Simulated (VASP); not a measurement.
# Ge in VASP: single point with LDA

Aim: the single point of Ge with LDA.

Program: VASP 6.6.1. These are calculated values, not measurements. Logs are shortened: lines on timing, memory, paths and dates and some standing lists are left out, and cuts for length are marked.

### 1 The cell of the first run

The cell holds a slab with vacuum, 2 atoms: a = 4.073 Å, b = 4.073 Å, c = 28.000 Å, α = 90.00°, β = 90.00°, γ = 120.00°.

### 2 Single point, LDA

Contents of INCAR:

```
PREC = Accurate
ENCUT = 410
EDIFF = 1E-6
ISMEAR = 0
SIGMA = 0.1
LREAL = F
LASPH = T
NELM = 120
ALGO = Normal
ISIF = 2
LWAVE = F
LCHARG = F
LDIPOL = T
IDIPOL = 3
DIPOL = 0.5 0.5 0.500
NBANDS = 21
GGA_COMPAT = F
NELMDL = -8
```

Contents of KPOINTS:

```
regular mesh
0
Gamma
  6 6 1
```

Contents of POSCAR:

```
Ge
1.0
    4.0729350596      0.0000000000      0.0000000000
   -2.0364675298      3.5272652296      0.0000000000
    0.0000000000      0.0000000000     28.0000000000
Ge
2
Direct
    0.3333333333      0.6666666667      0.5085714286
    0.6666666667      0.3333333333      0.4914285714
```

Potentials or basis: VASP PAW LDA potentials, release 64 (Ge_d).

Started as:

```console
cat potpaw_LDA.64/Ge_d/POTCAR > POTCAR
mpirun -np 1 vasp_std > vasp.out
```

OUTCAR:

```text
PREC = Accurate
   ENCUT = 410
   EDIFF = 1E-6
   ISMEAR = 0
   LREAL = F
   LASPH = T
   NELM = 120
   ISIF = 2
   NELMDL = -8

 ion  position               nearest neighbor table
   1  0.333  0.667  0.509-   2 2.40   2 2.40   2 2.40
   2  0.667  0.333  0.491-   1 2.40   1 2.40   1 2.40

  LATTYP: Found a hexagonal cell.
 ALAT       =     4.0729350596
 C/A-ratio  =     6.8746492616

  Lattice vectors:

 A1 = (   4.0729350596,   0.0000000000,   0.0000000000)
 A2 = (  -2.0364675298,   3.5272652296,   0.0000000000)
 A3 = (   0.0000000000,   0.0000000000,  28.0000000000)

Analysis of symmetry for initial positions (statically):
=====================================================================
 Subroutine PRICEL returns:
 Original cell was already a primitive cell.

 Routine SETGRP: Setting up the symmetry group for a
 hexagonal supercell.

 Subroutine GETGRP returns: Found 12 space group operations
 (whereof 12 operations were pure point group operations)
 out of a pool of 24 trial point group operations.

The static configuration has the point symmetry D_3d.

Analysis of symmetry for dynamics (positions and initial velocities):
=====================================================================
 Subroutine PRICEL returns:
 Original cell was already a primitive cell.

 Routine SETGRP: Setting up the symmetry group for a
 hexagonal supercell.

 Subroutine GETGRP returns: Found 12 space group operations
 (whereof 12 operations were pure point group operations)
 out of a pool of 24 trial point group operations.

The dynamic configuration has the point symmetry D_3d.

 Subroutine INISYM returns: Found 12 space group operations
 (whereof 12 operations are pure point group operations),
 and found     1 'primitive' translations

----------------------------------------------------------------------------------------

                                     Primitive cell

  volume of cell :     402.2570

  direct lattice vectors                    reciprocal lattice vectors
     4.072935060  0.000000000  0.000000000     0.245523188  0.141752879  0.000000000
    -2.036467530  3.527265230  0.000000000     0.000000000  0.283505757  0.000000000
     0.000000000  0.000000000 28.000000000     0.000000000  0.000000000  0.035714286

  length of vectors
     4.072935060  4.072935060 28.000000000     0.283505757  0.283505757  0.035714286

  position of ions in fractional coordinates (direct lattice)
     0.333333333  0.666666667  0.508571429
     0.666666667  0.333333333  0.491428571

  ion indices of the primitive-cell ions
   primitive index   ion index
                 1           1
                 2           2

----------------------------------------------------------------------------------------

 KPOINTS: regular mesh

Automatic generation of k-mesh.
 Grid dimensions read from file:
 generate k-points for:    6    6    1

 Generating k-lattice:

  Cartesian coordinates                     Fractional coordinates (reciprocal lattice)
     0.040920531  0.023625480  0.000000000     0.166666667  0.000000000  0.000000000
     0.000000000  0.047250960  0.000000000     0.000000000  0.166666667  0.000000000
     0.000000000  0.000000000  0.035714286     0.000000000  0.000000000  1.000000000

  Length of vectors
     0.047250960  0.047250960  0.035714286

  Shift w.r.t. Gamma in fractional coordinates (k-lattice)
     0.000000000  0.000000000  0.000000000

 Subroutine IBZKPT returns following result:
 ===========================================

 Found      7 irreducible k-points:

 Following reciprocal coordinates:
            Coordinates               Weight
  0.000000  0.000000  0.000000      1.000000
  0.166667  0.000000  0.000000      6.000000
  0.333333  0.000000  0.000000      6.000000
  0.500000  0.000000  0.000000      3.000000
  0.166667  0.166667  0.000000      6.000000
  0.333333  0.166667  0.000000     12.000000
  0.333333  0.333333  0.000000      2.000000
   k-points           NKPTS =      7   k-points in BZ     NKDIM =      7   number of bands    NBANDS=     21
   number of dos      NEDOS =    301   number of ions     NIONS =      2
   total plane-waves  NPLWV = 150528
   dimension x,y,z NGX =    28 NGY =   28 NGZ =  192
   dimension x,y,z NGXF=    56 NGYF=   56 NGZF=  384
   ions per type =               2
   NGX,Y,Z   is equivalent  to a cutoff of  11.43, 11.43, 11.40 a.u.
   NGXF,Y,Z  is equivalent  to a cutoff of  22.86, 22.86, 22.80 a.u.
 SYSTEM =  unknown system
   PREC   = accura    normal or accurate (medium, high low for compatibility)
   ISTART =      0    job   : 0-new  1-cont  2-samecut
   ICHARG =      2    charge: 1-file 2-atom 10-const
   ISPIN  =      1    spin polarized calculation?
   LNONCOLLINEAR =      F non collinear calculations
   LSORBIT =      F    spin-orbit coupling
   LASPH  =      T    aspherical Exc in radial PAW
   ENCUT  =  410.0 eV  30.13 Ry    5.49 a.u.   6.72  6.72 46.23*2*pi/ulx,y,z
   NELM   =    120;   NELMIN=  2; NELMDL= -8     # of ELM steps
   EDIFF  = 0.1E-05   stopping-criterion for ELM
   LREAL  =      F    real-space projection
   EDIFFG = 0.1E-04   stopping-criterion for IOM
   NSW    =      0    number of steps for IOM
   IBRION =     -1    ionic relax: 0-MD 1-quasi-New 2-CG
   NFREE  =      0    steps in history (QN), initial steepest desc. (CG)
   ISIF   =      2    stress and relaxation
   ISYM   =      2    0-nonsym 1-usesym 2-fastsym
   POTIM  = 0.5000    time-step for ionic-motion
   TEBEG  =    0.0;   TEEND  =   0.0 temperature during run
   PSTRESS=    0.0 pullay stress
   NELECT =      28.0000    total number of electrons
   NUPDOWN=      -1.0000    fix difference up-down
   EMIN   =  10.00;   EMAX   =-10.00  energy-range for DOS
   EFERMI =   0.00;   METHOD = LEGACY
   ISMEAR =     0;   SIGMA  =   0.10  broadening in eV -4-tet -1-fermi 0-gaus
   EFERMI_NEDOS =   21; number of points for ismear=-14 and -15
   IALGO  =     38    algorithm
   IMIX   =      4    mixing-type and parameters
     AMIX     =   0.40;   BMIX     =  1.00
     AMIX_MAG =   1.60;   BMIX_MAG =  1.00
  volume/ion in A,a.u.               =     201.13      1357.28
  Fermi-wavevector in a.u.,A,eV,Ry     =   0.673431  1.272600  6.170365  0.453509
  Thomas-Fermi vector in A             =   1.749848
   LORBIT       =      0    0 simple, 1 ext, 2 COOP (PROOUT), +10 PAW based schemes
   GGA     = CA    functional components
   LHFCALC =     F    Hartree Fock is set to
   AEXX    =    0.0000 exact exchange contribution
   IVDW    =     0    specifies the selected vdW correction
   LEPSILON=     F    determine dielectric tensor
   LRPA    =     F    only Hartree local field effects (RPA)
 non-spin polarized calculation
 Gauss-broadening in eV      SIGMA  =   0.10
  energy-cutoff  :      410.00
  volume of cell :      402.26
 maximum number of plane-waves:      7629
 NGX is ok and might be reduce to    28

 number of electron      28.0000026 magnetization

 dipolmoment           0.000000      0.000000      0.000000 electrons x Angstroem

 Free energy of the ion-electron system (eV)
  ---------------------------------------------------
  ext. energy  EPLUGINS =         0.00000000
  ---------------------------------------------------
  free energy    TOTEN  =        -9.06675976 eV

  energy without entropy =       -9.06176638  energy(sigma->0) =       -9.06426307

 E-fermi :  -3.6380     XC(G=0):  -1.6750

 val. band max:       -4.0669440168   @ k =   0.0000   0.0000   0.0000
 cond. band min:      -3.5903248545   @ k =   0.3333   0.3333   0.0000
 fundamental gap:      0.4766191622
 Fermi energy:        -3.6380184808

 k-point     1 :       0.0000    0.0000    0.0000
  band No.  band energies     occupation
      1     -28.5178      2.00000
      2     -28.5178      2.00000
      3     -28.5071      2.00000
      4     -28.4822      2.00000
      5     -28.4822      2.00000
      6     -28.3566      2.00000
      7     -28.3053      2.00000
      8     -28.3053      2.00000
      9     -28.2877      2.00000
     10     -28.2877      2.00000
     11     -15.2486      2.00000
     12      -6.9290      2.00000
     13      -4.6311      2.00000
     14      -4.6311      2.00000
     15      -4.0669      2.00000
     16      -0.9316      0.00000
     17      -0.1128      0.00000
     18      -0.1128      0.00000
     19       0.8101      0.00000
     20       1.0505      0.00000
     21       1.4911      0.00000

 k-point     2 :       0.1667    0.0000    0.0000
  band No.  band energies     occupation
      1     -28.5395      2.00000
      2     -28.5392      2.00000
      3     -28.5163      2.00000
      4     -28.4678      2.00000
      5     -28.4593      2.00000
      6     -28.3524      2.00000
      7     -28.3266      2.00000
      8     -28.3265      2.00000
      9     -28.2620      2.00000
     10     -28.2555      2.00000
     11     -14.9531      2.00000
     12      -7.7437      2.00000
     13      -6.0059      2.00000
     14      -5.1371      2.00000
     15      -2.3350      0.00000
     16      -0.8268      0.00000
     17       0.0374      0.00000
     18       0.9578      0.00000
     19       1.1244      0.00000
     20       1.2253      0.00000
     21       1.4744      0.00000

 k-point     3 :       0.3333    0.0000    0.0000
  band No.  band energies     occupation
      1     -28.5640      2.00000
      2     -28.5630      2.00000
      3     -28.5302      2.00000
      4     -28.4613      2.00000
      5     -28.4336      2.00000
      6     -28.3729      2.00000
      7     -28.3353      2.00000
      8     -28.3148      2.00000
      9     -28.2396      2.00000
     10     -28.2216      2.00000
     11     -14.1075      2.00000
     12     -10.0273      2.00000
     13      -5.8482      2.00000
     14      -5.4033      2.00000
     15      -2.6147      0.00000
     16      -1.6008      0.00000
     17       0.9824      0.00000
     18       2.0737      0.00000
     19       2.4179      0.00000
     20       2.7970      0.00000
     21       2.8846      0.00000

 k-point     4 :       0.5000    0.0000    0.0000
  band No.  band energies     occupation
      1     -28.5731      2.00000
      2     -28.5720      2.00000
      3     -28.5360      2.00000
      4     -28.4623      2.00000
      5     -28.4242      2.00000
      6     -28.3832      2.00000
      7     -28.3350      2.00000
      8     -28.3064      2.00000
      9     -28.2315      2.00000
     10     -28.2081      2.00000
     11     -13.2567      2.00000
     12     -11.4242      2.00000
     13      -6.1271      2.00000
     14      -4.7054      2.00000
     15      -2.8545      0.00000
     16      -2.6306      0.00000
     17       2.0406      0.00000
     18       2.7090      0.00000
     19       3.3092      0.00000
     20       3.6244      0.00000
     21       3.7580      0.00000

 k-point     5 :       0.1667    0.1667    0.0000
  band No.  band energies     occupation
      1     -28.5702      2.00000
      2     -28.5480      2.00000
      3     -28.5265      2.00000
      4     -28.4629      2.00000
      5     -28.4318      2.00000
      6     -28.3667      2.00000
      7     -28.3388      2.00000
      8     -28.3194      2.00000
      9     -28.2571      2.00000
     10     -28.2169      2.00000
     11     -14.3764      2.00000
     12      -9.3415      2.00000
     13      -6.2063      2.00000
     14      -5.5921      2.00000
     15      -1.2993      0.00000
     16      -0.9853      0.00000
     17      -0.0002      0.00000
     18       1.1360      0.00000
     19       1.7233      0.00000
     20       2.0928      0.00000
     21       2.4179      0.00000

 k-point     6 :       0.3333    0.1667    0.0000
  band No.  band energies     occupation
      1     -28.5972      2.00000
      2     -28.5493      2.00000
      3     -28.5347      2.00000
      4     -28.4616      2.00000
      5     -28.4109      2.00000
      6     -28.3843      2.00000
      7     -28.3393      2.00000
      8     -28.3073      2.00000
      9     -28.2633      2.00000
     10     -28.1839      2.00000
     11     -13.3458      2.00000
     12     -11.1332      2.00000
     13      -7.0453      2.00000
     14      -4.6310      2.00000
     15      -2.6068      0.00000
     16      -0.8853      0.00000
     17       1.5808      0.00000
     18       1.8797      0.00000
     19       2.7292      0.00000
     20       3.2370      0.00000
     21       3.4269      0.00000

 k-point     7 :       0.3333    0.3333    0.0000
  band No.  band energies     occupation
      1     -28.6134      2.00000
      2     -28.5389      2.00000
      3     -28.5389      2.00000
      4     -28.4610      2.00000
      5     -28.3914      2.00000
      6     -28.3914      2.00000
      7     -28.3424      2.00000
      8     -28.2941      2.00000
      9     -28.2941      2.00000
     10     -28.1643      2.00000
     11     -12.2635      2.00000
     12     -12.2635      2.00000
     13      -7.7805      2.00000
     14      -3.5903      0.50000
     15      -3.5903      0.50000
     16       0.8988      0.00000
     17       1.9708      0.00000
     18       1.9708      0.00000
     19       3.0215      0.00000
     20       3.2620      0.00000
     21       3.2620      0.00000

------------------------ aborting loop because EDIFF is reached ----------------------------------------

 vacuum level on the upper side and lower side of the slab       (xc-potential included)        -0.006        -0.006

  FORCE on cell =-STRESS in cart. coord.  units (eV):
  Direction    XX          YY          ZZ          XY          YZ          ZX
  --------------------------------------------------------------------------------------
  -------------------------------------------------------------------------------------
  Total       -1.1754906     -1.1754906     -0.0369976     -0.0000000      0.0000000      0.0000000
  in kB       -4.6819428     -4.6819428     -0.1473602     -0.0000000      0.0000000      0.0000000
  external PRESSURE =      -3.1704152 kB  Pullay stress =       0.0000000 kB

 VOLUME and BASIS-vectors are now :
 -----------------------------------------------------------------------------
  energy-cutoff  :      410.00
  volume of cell :      402.26
      direct lattice vectors                 reciprocal lattice vectors
     4.072935060  0.000000000  0.000000000     0.245523188  0.141752879  0.000000000
    -2.036467530  3.527265230  0.000000000     0.000000000  0.283505757  0.000000000
     0.000000000  0.000000000 28.000000000     0.000000000  0.000000000  0.035714286

 POSITION                                       TOTAL-FORCE (eV/Angst)
 -----------------------------------------------------------------------------------
     -0.00000      2.35151     14.24000        -0.000000      0.000000      0.165853
      2.03647      1.17576     13.76000         0.000000     -0.000000     -0.165853
 -----------------------------------------------------------------------------------
    total drift:                                0.000000      0.000000      0.000000

  FREE ENERGIE OF THE ION-ELECTRON SYSTEM (eV)
  ---------------------------------------------------
  free  energy   TOTEN  =        -9.0667597596 eV

  energy  without entropy=       -9.0617663825  energy(sigma->0) =       -9.06426307

 vacuum level on the upper side and lower side of the slab         1.050         1.050
```

Run time: 82 s. Hardware: 1 thread of Intel Xeon 8481C, shared host; peak memory 0.28 GiB.

Results:

| Property | Result |
| --- | --- |
| Free energy | -9.0668 eV |
| Largest force | 0.166 eV/Å |
| Band gap on the k mesh | zero (bands 14 and 15 overlap by 0.48 eV) |

Forces in eV/Å, atoms in the order of the input:
```
Ge   0.000  0.000  0.166
Ge   0.000  0.000 -0.166
```

The gap in the log of VASP goes by the Fermi energy; the results here count the filled bands.